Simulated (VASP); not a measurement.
# Fe (Im-3m) in VASP: further runs

Fe is run at these levels: PBE+D3(BJ); tasks: single point, relaxation of cell and atoms.

Program: VASP 6.6.1. These are calculated values, not measurements. Logs are shortened: lines on timing, memory, paths and dates and some standing lists are left out, and cuts for length are marked.

## (1) The cell of the first run

It takes space group Im-3m (No. 229, cubic). Conventional cell: a = 2.886 Å, b = 2.886 Å, c = 2.886 Å, α = 90.00°, β = 90.00°, γ = 90.00°. Fe (site symmetry m-3m) has 14 Fe at 2.50 to 2.89 Å within 3.3 Å.

## (2) Single point, PBE+D3(BJ), collinear spin, ferromagnetic start

INCAR

```
PREC = Accurate
ENCUT = 600
EDIFF = 1E-6
ISMEAR = 0
SIGMA = 0.1
LREAL = F
LASPH = T
NELM = 200
ALGO = Normal
ISIF = 2
LWAVE = F
LCHARG = F
ISPIN = 2
MAGMOM = 4
LORBIT = 11
LMAXMIX = 4
GGA = PE
IVDW = 12
NBANDS = 14
GGA_COMPAT = F
```

KPOINTS

```
regular mesh
0
Gamma
  8 8 8
```

POSCAR

```
Fe
1.0
   -1.4430000000      1.4430000000      1.4430000000
    1.4430000000     -1.4430000000      1.4430000000
    1.4430000000      1.4430000000     -1.4430000000
Fe
1
Direct
    0.0000000000      0.0000000000      0.0000000000
```

Potentials or basis: VASP PAW PBE potentials, release 64 (Fe).

The run is started by

```bash
$ cat potpaw_PBE.64/Fe/POTCAR > POTCAR
$ mpirun -np 1 vasp_std > vasp.out
```

OUTCAR:

```text
PREC = Accurate
   ENCUT = 600
   EDIFF = 1E-6
   ISMEAR = 0
   LREAL = F
   LASPH = T
   NELM = 200
   ISIF = 2
   ISPIN = 2
   LORBIT = 11
   GGA = PE
   IVDW = 12
 IVDW          = 12

 ion  position               nearest neighbor table
   1  0.000  0.000  0.000-

  LATTYP: Found a body centered cubic cell.
 ALAT       =     2.8860000000

  Lattice vectors:

 A1 = (  -1.4430000000,   1.4430000000,   1.4430000000)
 A2 = (   1.4430000000,  -1.4430000000,   1.4430000000)
 A3 = (   1.4430000000,   1.4430000000,  -1.4430000000)

Analysis of symmetry for initial positions (statically):
=====================================================================
 Subroutine PRICEL returns:
 Original cell was already a primitive cell.

 Routine SETGRP: Setting up the symmetry group for a
 body centered cubic supercell.

 Subroutine GETGRP returns: Found 48 space group operations
 (whereof 48 operations were pure point group operations)
 out of a pool of 48 trial point group operations.

The static configuration has the point symmetry O_h .

Analysis of symmetry for dynamics (positions and initial velocities):
=====================================================================
 Subroutine PRICEL returns:
 Original cell was already a primitive cell.

 Routine SETGRP: Setting up the symmetry group for a
 body centered cubic supercell.

 Subroutine GETGRP returns: Found 48 space group operations
 (whereof 48 operations were pure point group operations)
 out of a pool of 48 trial point group operations.

The dynamic configuration has the point symmetry O_h .

Analysis of structural, dynamic, and magnetic symmetry:
=====================================================================
 Subroutine PRICEL returns:
 Original cell was already a primitive cell.

 Routine SETGRP: Setting up the symmetry group for a
 body centered cubic supercell.

 Subroutine GETGRP returns: Found 48 space group operations
 (whereof 48 operations were pure point group operations)
 out of a pool of 48 trial point group operations.

The overall configuration has the point symmetry O_h .

 Subroutine INISYM returns: Found 48 space group operations
 (whereof 48 operations are pure point group operations),
 and found     1 'primitive' translations

----------------------------------------------------------------------------------------

                                     Primitive cell

  volume of cell :      12.0187

  direct lattice vectors                    reciprocal lattice vectors
    -1.443000000  1.443000000  1.443000000     0.000000000  0.346500347  0.346500347
     1.443000000 -1.443000000  1.443000000     0.346500347  0.000000000  0.346500347
     1.443000000  1.443000000 -1.443000000     0.346500347  0.346500347  0.000000000

  length of vectors
     2.499349315  2.499349315  2.499349315     0.490025489  0.490025489  0.490025489

  position of ions in fractional coordinates (direct lattice)
     0.000000000  0.000000000  0.000000000

  ion indices of the primitive-cell ions
   primitive index   ion index
                 1           1

----------------------------------------------------------------------------------------

 KPOINTS: regular mesh

Automatic generation of k-mesh.
 Grid dimensions read from file:
 generate k-points for:    8    8    8

 Generating k-lattice:

  Cartesian coordinates                     Fractional coordinates (reciprocal lattice)
     0.000000000  0.043312543  0.043312543     0.125000000  0.000000000  0.000000000
     0.043312543  0.000000000  0.043312543     0.000000000  0.125000000  0.000000000
     0.043312543  0.043312543  0.000000000     0.000000000  0.000000000  0.125000000

  Length of vectors
     0.061253186  0.061253186  0.061253186

  Shift w.r.t. Gamma in fractional coordinates (k-lattice)
     0.000000000  0.000000000  0.000000000

 Subroutine IBZKPT returns following result:
 ===========================================

 Found     29 irreducible k-points:

 Following reciprocal coordinates:
            Coordinates               Weight
  0.000000  0.000000  0.000000      1.000000
  0.125000  0.000000  0.000000     12.000000
  0.250000  0.000000  0.000000     12.000000
  0.375000  0.000000  0.000000     12.000000
  0.500000  0.000000  0.000000      6.000000
  0.125000  0.125000  0.000000     24.000000
[... 16 lines left out ...]
 -0.250000  0.250000  0.250000      6.000000
 -0.375000  0.375000  0.250000     24.000000
 [... further k-points ...]
   k-points           NKPTS =     29   k-points in BZ     NKDIM =     29   number of bands    NBANDS=     14
   number of dos      NEDOS =    301   number of ions     NIONS =      1
   total plane-waves  NPLWV =   8000
   dimension x,y,z NGX =    20 NGY =   20 NGZ =   20
   dimension x,y,z NGXF=    40 NGYF=   40 NGZF=   40
   ions per type =               1
   NGX,Y,Z   is equivalent  to a cutoff of  13.30, 13.30, 13.30 a.u.
   NGXF,Y,Z  is equivalent  to a cutoff of  26.61, 26.61, 26.61 a.u.
 SYSTEM =  unknown system
   PREC   = accura    normal or accurate (medium, high low for compatibility)
   ISTART =      0    job   : 0-new  1-cont  2-samecut
   ICHARG =      2    charge: 1-file 2-atom 10-const
   ISPIN  =      2    spin polarized calculation?
   LNONCOLLINEAR =      F non collinear calculations
   LSORBIT =      F    spin-orbit coupling
   LASPH  =      T    aspherical Exc in radial PAW
   ENCUT  =  600.0 eV  44.10 Ry    6.64 a.u.   4.99  4.99  4.99*2*pi/ulx,y,z
   NELM   =    200;   NELMIN=  2; NELMDL= -5     # of ELM steps
   EDIFF  = 0.1E-05   stopping-criterion for ELM
   LREAL  =      F    real-space projection
   EDIFFG = 0.1E-04   stopping-criterion for IOM
   NSW    =      0    number of steps for IOM
   IBRION =     -1    ionic relax: 0-MD 1-quasi-New 2-CG
   NFREE  =      0    steps in history (QN), initial steepest desc. (CG)
   ISIF   =      2    stress and relaxation
   ISYM   =      2    0-nonsym 1-usesym 2-fastsym
   POTIM  = 0.5000    time-step for ionic-motion
   TEBEG  =    0.0;   TEEND  =   0.0 temperature during run
   PSTRESS=    0.0 pullay stress
   NELECT =       8.0000    total number of electrons
   NUPDOWN=      -1.0000    fix difference up-down
   EMIN   =  10.00;   EMAX   =-10.00  energy-range for DOS
   EFERMI =   0.00;   METHOD = LEGACY
   ISMEAR =     0;   SIGMA  =   0.10  broadening in eV -4-tet -1-fermi 0-gaus
   EFERMI_NEDOS =   21; number of points for ismear=-14 and -15
   IALGO  =     38    algorithm
   IMIX   =      4    mixing-type and parameters
     AMIX     =   0.40;   BMIX     =  1.00
     AMIX_MAG =   1.60;   BMIX_MAG =  1.00
  volume/ion in A,a.u.               =      12.02        81.11
  Fermi-wavevector in a.u.,A,eV,Ry     =   1.429394  2.701162 27.798962  2.043166
  Thomas-Fermi vector in A             =   2.549352
   LORBIT       =     11    0 simple, 1 ext, 2 COOP (PROOUT), +10 PAW based schemes
   GGA     = PE    functional components
   LHFCALC =     F    Hartree Fock is set to
   AEXX    =    0.0000 exact exchange contribution
   IVDW    =    12    specifies the selected vdW correction
   LEPSILON=     F    determine dielectric tensor
   LRPA    =     F    only Hartree local field effects (RPA)
 spin polarized calculation
 Gauss-broadening in eV      SIGMA  =   0.10
  energy-cutoff  :      600.00
  volume of cell :       12.02
 maximum number of plane-waves:       420
   NGX =  9   NGY =  9   NGZ =  9

 number of electron       7.9999995 magnetization       2.3595323

 Free energy of the ion-electron system (eV)
  ---------------------------------------------------
  ext. energy  EPLUGINS =         0.00000000
  ---------------------------------------------------
  free energy    TOTEN  =        -8.21835306 eV

  energy without entropy =       -8.21420617  energy(sigma->0) =       -8.21627961

 E-fermi :   5.2108     XC(G=0): -12.7966

 val. band max:        5.1929162073   @ k =   0.1250   0.1250   0.1250
 cond. band min:       5.2158409460   @ k =   0.5000   0.5000   0.5000
 fundamental gap:      0.0229247387
 Fermi energy:         5.2108048451

 spin component 1

 k-point     1 :       0.0000    0.0000    0.0000
  band No.  band energies     occupation
      1      -2.8347      1.00000
      2       3.0011      1.00000
      3       3.0011      1.00000
      4       3.0011      1.00000
      5       4.1586      1.00000
      6       4.1586      1.00000
      7      29.7499      0.00000
      8      29.7499      0.00000
      9      29.7499      0.00000
     10      34.4906      0.00000
     11      34.4906      0.00000
     12      36.4397      0.00000
     13      36.4397      0.00000
     14      36.5528      0.00000
[... 375 lines left out ...]
 k-point    24 :      -0.3750    0.3750    0.2500
  band No.  band energies     occupation
      1       1.3630      1.00000
      2       1.8429      1.00000
      3       3.4312      1.00000
      4       3.8264      1.00000
      5       4.8760      1.00000
      6       7.3981      0.00000
      7      16.5236      0.00000
      8      19.3708      0.00000
      9      22.1202      0.00000
     10      25.4345      0.00000
     11      34.6647      0.00000
     12      36.7233      0.00000
     13      39.4839      0.00000
     14      44.2269      0.00000

 [... further k-points ...]

 spin component 2

 k-point     1 :       0.0000    0.0000    0.0000
  band No.  band energies     occupation
      1      -2.6915      1.00000
      2       5.1384      0.84710
      3       5.1385      0.84678
      4       5.1385      0.84676
      5       6.9993      0.00000
      6       6.9994      0.00000
      7      29.4373      0.00000
      8      29.4373      0.00000
      9      29.4373      0.00000
     10      34.6029      0.00000
     11      34.6030      0.00000
     12      37.1543      0.00000
     13      37.1543      0.00000
     14      37.1543      0.00000
[... 375 lines left out ...]
 k-point    24 :      -0.3750    0.3750    0.2500
  band No.  band energies     occupation
      1       2.6427      1.00000
      2       3.8728      1.00000
      3       5.5011      0.00002
      4       6.0087      0.00000
      5       7.2467      0.00000
      6       9.0150      0.00000
      7      17.3523      0.00000
      8      19.9886      0.00000
      9      22.7231      0.00000
     10      25.9019      0.00000
     11      35.3879      0.00000
     12      37.1726      0.00000
     13      39.9206      0.00000
     14      44.6326      0.00000

 [... further k-points ...]

------------------------ aborting loop because EDIFF is reached ----------------------------------------

 Edisp (eV)   -0.33713

 E8    (eV) :    -0.1504

  FORCE on cell =-STRESS in cart. coord.  units (eV):
  Direction    XX          YY          ZZ          XY          YZ          ZX
  --------------------------------------------------------------------------------------
  -------------------------------------------------------------------------------------
  Total      -0.95067    -0.95067    -0.95067     0.00000    -0.00000     0.00000
  in kB    -126.73097  -126.73097  -126.73097     0.00000    -0.00000     0.00000
  external pressure =     -126.73 kB  Pullay stress =        0.00 kB

 VOLUME and BASIS-vectors are now :
 -----------------------------------------------------------------------------
  energy-cutoff  :      600.00
  volume of cell :       12.02
      direct lattice vectors                 reciprocal lattice vectors
    -1.443000000  1.443000000  1.443000000     0.000000000  0.346500347  0.346500347
     1.443000000 -1.443000000  1.443000000     0.346500347  0.000000000  0.346500347
     1.443000000  1.443000000 -1.443000000     0.346500347  0.346500347  0.000000000

 POSITION                                       TOTAL-FORCE (eV/Angst)
 -----------------------------------------------------------------------------------
      0.00000      0.00000      0.00000        -0.000000      0.000000     -0.000000
 -----------------------------------------------------------------------------------
    total drift:                                0.000000     -0.000000      0.000000

  FREE ENERGIE OF THE ION-ELECTRON SYSTEM (eV)
  ---------------------------------------------------
  free  energy   TOTEN  =        -8.5554809174 eV

  energy  without entropy=       -8.5513340225  energy(sigma->0) =       -8.55340747

 total charge

# of ion       s       p       d       tot
------------------------------------------
    1        0.462   0.495   6.199   7.156

 magnetization (x)

# of ion       s       p       d       tot
------------------------------------------
    1       -0.016  -0.063   2.451   2.373
```

It took 12 s on 1 thread of Intel Xeon 8481C, shared host; peak memory 0.14 GiB.

Results:

* Free energy: -8.5555 eV
* Pressure: -12.7 GPa
* Net moment: 2.36 μB per cell
* Site moments: Fe +2.37 μB
* Valence electrons inside the program's atomic spheres: Fe 7.16
* Dispersion energy per atom: -0.337 eV

Levels at points of the mesh, in eV from the Fermi level:
Spin up:
| k point | band 3 | band 4 | band 5 | band 6 | band 7 | band 8 |
| --- | --- | --- | --- | --- | --- | --- |
| (0.00, 0.00, 0.00) | -2.21 | -2.21 | -1.05 | -1.05 | 24.54 | 24.54 |
| (0.50, 0.00, 0.00) | -1.01 | -0.89 | 0.25 | 0.60 | 6.89 | 17.96 |
| (0.50, 0.50, 0.50) | 0.00 | 0.00 | 0.00 | 9.59 | 9.59 | 9.59 |
Spin down:
| k point | band 1 | band 2 | band 3 | band 4 | band 5 | band 6 |
| --- | --- | --- | --- | --- | --- | --- |
| (0.00, 0.00, 0.00) | -7.90 | -0.07 | -0.07 | -0.07 | 1.79 | 1.79 |
| (0.50, 0.00, 0.00) | -3.23 | -1.27 | 0.67 | 1.67 | 2.03 | 2.72 |
| (0.50, 0.50, 0.50) | -2.59 | -2.59 | 2.44 | 2.44 | 2.44 | 9.87 |

Caveat: the k points lie up to 0.38 Å⁻¹ apart.

## (3) Relaxation of cell and atoms, PBE+D3(BJ), collinear spin, ferromagnetic start

INCAR

```
SYSTEM = Fe
PREC = Accurate ; ENCUT = 600
EDIFF = 1E-7 ; ISMEAR = 0
SIGMA = 0.1 ; LREAL = .FALSE.
LASPH = .TRUE. ; NELM = 200
ALGO = Normal ; ISIF = 3
LWAVE = .FALSE. ; LCHARG = .FALSE.
ISPIN = 2 ; MAGMOM = 2.66
LORBIT = 11 ; LMAXMIX = 4
GGA = PE ; IVDW = 12
IBRION = 2 ; NSW = 100
EDIFFG = -0.05 ; GGA_COMPAT = .FALSE.
NELMIN = 4
```

KPOINTS

```
regular mesh
0
G
  10 10 10
  0 0 0
```

POSCAR is that of step 2.

Potentials or basis: VASP PAW PBE potentials, release 64 (Fe).

The run is started by

```bash
$ cat potpaw_PBE.64/Fe/POTCAR > POTCAR
$ mpirun -np 1 vasp_std > vasp.out
```

OUTCAR:

```text
SYSTEM = Fe
   PREC = Accurate
   ENCUT = 600
   EDIFF = 1E-7
   ISMEAR = 0
   LREAL = .FALSE.
   LASPH = .TRUE.
   NELM = 200
   ISIF = 3
   ISPIN = 2
   LORBIT = 11
   GGA = PE
   IVDW = 12
   IBRION = 2
   NSW = 100
   EDIFFG = -0.05
   NELMIN = 4
 IVDW          = 12

 ion  position               nearest neighbor table
   1  0.000  0.000  0.000-

  LATTYP: Found a body centered cubic cell.
 ALAT       =     2.8860000000

  Lattice vectors:

 A1 = (  -1.4430000000,   1.4430000000,   1.4430000000)
 A2 = (   1.4430000000,  -1.4430000000,   1.4430000000)
 A3 = (   1.4430000000,   1.4430000000,  -1.4430000000)

Analysis of symmetry for initial positions (statically):
=====================================================================
 Subroutine PRICEL returns:
 Original cell was already a primitive cell.

[... 273 lines left out ...]
 cond. band min:       6.1727318635   @ k =  -0.4000   0.5000   0.3000
 fundamental gap:      0.0138828443
 Fermi energy:         6.1615124073

 spin component 1

 k-point     1 :       0.0000    0.0000    0.0000
  band No.  band energies     occupation
      1      -2.4702      1.00000
      2       3.7603      1.00000
      3       3.7603      1.00000
      4       3.7603      1.00000
      5       5.0299      1.00000
      6       5.0299      1.00000
      7      31.4330      0.00000
      8      31.4330      0.00000
      9      31.4330      0.00000
[... 265 lines left out ...]
 k-point    24 :      -0.3000    0.3000    0.1000
  band No.  band energies     occupation
      1       0.7742      1.00000
      2       3.2427      1.00000
      3       3.4909      1.00000
      4       4.6989      1.00000
      5       5.4269      1.00000
      6       5.5953      1.00000
      7      20.2252      0.00000
      8      26.0845      0.00000
      9      26.6280      0.00000

 [... further k-points ...]

 spin component 2

 k-point     1 :       0.0000    0.0000    0.0000
  band No.  band energies     occupation
      1      -2.3201      1.00000
      2       5.6203      1.00000
      3       5.6205      1.00000
      4       5.6205      1.00000
      5       7.7374      0.00000
      6       7.7376      0.00000
      7      31.1702      0.00000
      8      31.1702      0.00000
      9      31.1702      0.00000
[... 308 lines left out ...]
  FREE ENERGIE OF THE ION-ELECTRON SYSTEM (eV)
  ---------------------------------------------------
  free  energy   TOTEN  =        -8.6155355402 eV

  energy  without entropy=       -8.6107327881  energy(sigma->0) =       -8.61313416

 reached required accuracy - stopping structural energy minimisation

 total charge

# of ion       s       p       d       tot
------------------------------------------
    1        0.498   0.569   6.261   7.328

 magnetization (x)

# of ion       s       p       d       tot
------------------------------------------
    1       -0.015  -0.063   2.205   2.127
```

It took 55 s on 1 thread of Intel Xeon 8481C, shared host; peak memory 0.15 GiB.

Results:

```yaml
Free_energy: -8.6155 eV
Relaxed_volume: 11.04 Å³/atom
Relaxed_cell: a = 2.430 Å, b = 2.430 Å, c = 2.430 Å, α = 109.47°, β = 109.47°, γ = 109.47°
Space_group_after_relaxing_to_0.1_Å: Im-3m (No. 229)
Energy_gained_by_relaxing: 55.3 meV/atom
Ionic_steps: 3
Pressure_after_relaxing: -0.3 GPa
Net_moment: 2.13 μB per cell
Site_moments: Fe +2.13 μB
Valence_electrons_inside_the_program's_atomic_spheres: Fe 7.33
Dispersion_energy_per_atom: -0.368 eV
```

Step by step:
| step | energy change (eV) | largest force (eV/Å) | pressure (GPa) | volume (Å³) |
| --- | --- | --- | --- | --- |
| 1 | 0.0000 | 0.0000 | -15.96 | 12.02 |
| 2 | 0.0147 | 0.0000 | 24.04 | 10.05 |
| 3 | -0.0553 | 0.0000 | -0.34 | 11.04 |

Final structure:
```
Fe
1.0
    -1.40286    1.40286    1.40286
     1.40286   -1.40286    1.40286
     1.40286    1.40286   -1.40286
Fe
1
Direct
  0.00000 0.00000 0.00000
```
